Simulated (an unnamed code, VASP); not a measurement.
# Two plane-wave programs on Co

```xyz
2
Lattice="2.3175 0.0000 0.0000 -1.1587 2.0070 0.0000 0.0000 0.0000 4.0910" Properties=species:S:1:pos:R:3 pbc="T T T"
Co    0.0000    1.3380    1.0228
Co    1.1587    0.6690    3.0682
```

Change from the starting cell: strain -0.080 along x and y, +0.000 along z, atoms carried along.

Alike in both runs: task single point; functional PBEsol; k mesh 24 × 24 × 12; occupations gaussian, width 0.15 eV; collinear spin.

|  | VASP | unnamed code |
| --- | --- | --- |
| version | VASP 6.6.1 | unnamed code |
| potentials or method | VASP PAW PBE potentials, release 64 (Co) | scalar-relativistic, plane waves, PAW |
| plane-wave cutoff (eV) | 520 | 420 |
| valence electrons in the cell | 18 | 34 |

```csv
,VASP,unnamed code,unnamed code less VASP
gap on the k mesh at the Fermi level (eV),none,none,-
pressure (GPa),27.6,29.2,+1.60
"traceless stress, the component that is largest in VASP (GPa)",-26.61,-27.24,-0.637
net moment per atom (μB),1.53,1.53,+0.005
size of the moment on the site where the two differ most (μB),1.51,1.58,+0.064
```

VASP's potentials were made for PBE, not for PBEsol. Site moments also hang on the region over which each program counts them. A gap of «none» marks a metal or a gap that the smearing closes. VASP's potentials hold 18 valence electrons a cell and the unnamed code's 34, so a difference there can come from the potentials and not from the codes.

Cost of the runs:

|  | VASP | unnamed code |
| --- | --- | --- |
| wall time | not given | 42 s |
| run on | 1 core | 1 thread |
| processor | Intel Xeon 8259CL | Intel Xeon Platinum 8259CL (Skylake/Cascade Lake) |
| launch command | `mpirun -np 1 vasp_std > vasp.out` | `dft run input.yaml --threads 1 --pin off --max-ram 2560MiB --backend cpu --events-out ev --progress --plain --runs-dir out` |

Each run was timed once on a host shared with other jobs, which can slow it. A time includes anything else that the run computed. The unnamed code was a development build.
